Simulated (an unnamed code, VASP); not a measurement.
Two plane-wave programs on Ba3AlP

```xyz
5
Lattice="5.5454 0.0000 0.0000 0.0000 5.5454 0.0000 0.0000 0.0000 5.5454" Properties=species:S:1:pos:R:3 pbc="T T T"
Ba    2.7727    2.7727    0.0000
Ba    2.7727    0.0000    2.7727
Ba    0.0000    2.7727    2.7727
Al    0.0000    0.0000    0.0000
P     2.7727    2.7727    2.7727
```

Change from the starting cell: species swapped into the La3AlC type (Pm-3m, No. 221).

Alike in both runs: task relaxation of cell and atoms; functional PBE; k mesh 4 × 4 × 4; occupations gaussian, width 0.1 eV; no spin polarisation.

```csv
,VASP,unnamed code
version,VASP 6.6.1,unnamed code
potentials or method,"VASP PAW PBE potentials, release 64 (Ba_sv, Al, P), cutoff 600 eV","scalar-relativistic, plane waves, PAW"
valence electrons in the cell,38,38
```

```csv
,VASP,unnamed code,unnamed code less VASP
"gap on the k mesh at the Fermi level, each at its own relaxed structure (eV)",none,none,-
relaxed volume (Å³/atom),47.59,46.43,-1.160
relaxed cell length with the largest relative difference (Å),6.197,6.146,-0.0508
```

A gap of «none» marks a metal or a gap that the smearing closes.

Spin-orbit coupling is off throughout. Noted on VASP's run: the volume moved by over 15 %.

How long it took:

- unnamed code: 14 s of wall time on 1 thread of an AMD EPYC 7B13 (Zen 3), started by `dft run input.yaml --threads 1 --pin off --max-ram 2560MiB --backend cpu --events-out ev --progress --plain --runs-dir out`.

Each time is that of a single run on a host shared with other jobs, which can slow it. The unnamed code's time covers its whole relaxation, of 5 steps. The unnamed code was a development build.
